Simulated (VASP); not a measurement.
## NaP2: single point with PBE+D3(BJ)

Crystal: NaP2.

```
Na P
1.0
     3.27664    0.00000    0.00000
    -1.40788    5.45438    0.00000
    -0.40400   -1.11043    6.86746
Na P
2 4
Direct
  0.12216 0.78912 0.17356
  0.87784 0.21088 0.82644
  0.61026 0.67660 0.78411
  0.90579 0.30218 0.42542
  0.38974 0.32340 0.21590
  0.09421 0.69782 0.57458
```

```json
{
 "Program": "VASP 6.6.1",
 "Task": "single point",
 "Functional": "PBE",
 "Dispersion": "D3(BJ)",
 "Potentials or basis": "VASP PAW PBE potentials, release 64 (Na_pv, P)",
 "Cutoff": "520 eV",
 "k mesh": "8 × 6 × 4",
 "Occupations": "gaussian, width 0.02 eV",
 "Spin": "no spin polarisation",
 "Dipole correction": "no",
 "Further INCAR settings": "ALGO = Normal; EDIFF = 1e-06; NBANDS = 26"
}
```

- Pressure: -0.2 GPa
- Largest force: 0.067 eV/Å
- Band gap on the k mesh: 0.87 eV (least direct gap 1.65 eV)
- Dispersion energy per atom: -0.310 eV

Forces on the atoms (eV/Å):
```
Na   0.003 -0.004 -0.004
Na  -0.003  0.004  0.004
P    0.002  0.018 -0.056
P    0.001  0.045 -0.049
P   -0.002 -0.018  0.056
P   -0.001 -0.045  0.049
```

Stress tensor (GPa, compression positive):
```
-0.19  0.00  0.00
 0.00 -0.11  0.07
 0.00  0.07 -0.22
```

Levels at points of the mesh, in eV from the valence-band top:
| k point | band 14 | band 15 | band 16 | band 17 | band 18 | band 19 | band 20 | band 21 |
| --- | --- | --- | --- | --- | --- | --- | --- | --- |
| (0.00, 0.00, 0.00) | -2.87 | -1.95 | -1.14 | -0.97 | 1.67 | 1.72 | 2.40 | 3.75 |
| (0.50, 0.00, 0.00) | -3.23 | -2.23 | -1.58 | -1.28 | 1.14 | 1.51 | 2.62 | 3.08 |
| (0.00, 0.50, 0.00) | -1.90 | -1.43 | -0.93 | 0.00 | 1.65 | 2.13 | 2.42 | 3.63 |
| (0.50, 0.50, 0.00) | -3.21 | -2.05 | -1.70 | -1.28 | 1.36 | 1.61 | 2.55 | 3.20 |
| (0.00, 0.00, 0.50) | -1.95 | -1.88 | -1.56 | -0.54 | 1.27 | 1.91 | 2.88 | 2.90 |
| (0.50, 0.00, 0.50) | -3.83 | -2.25 | -1.30 | -0.95 | 1.28 | 2.21 | 2.50 | 2.81 |
| (0.00, 0.50, 0.50) | -1.94 | -1.92 | -1.84 | -0.26 | 1.76 | 1.96 | 2.59 | 3.83 |
| (0.50, 0.50, 0.50) | -3.89 | -1.96 | -1.33 | -1.11 | 1.09 | 2.19 | 2.36 | 2.99 |

Run time: 2.4 min on 1 thread of AMD EPYC 9R45 (Zen 5), with other jobs on the host, peak memory 0.35 GiB.

A k mesh can miss the band edges.
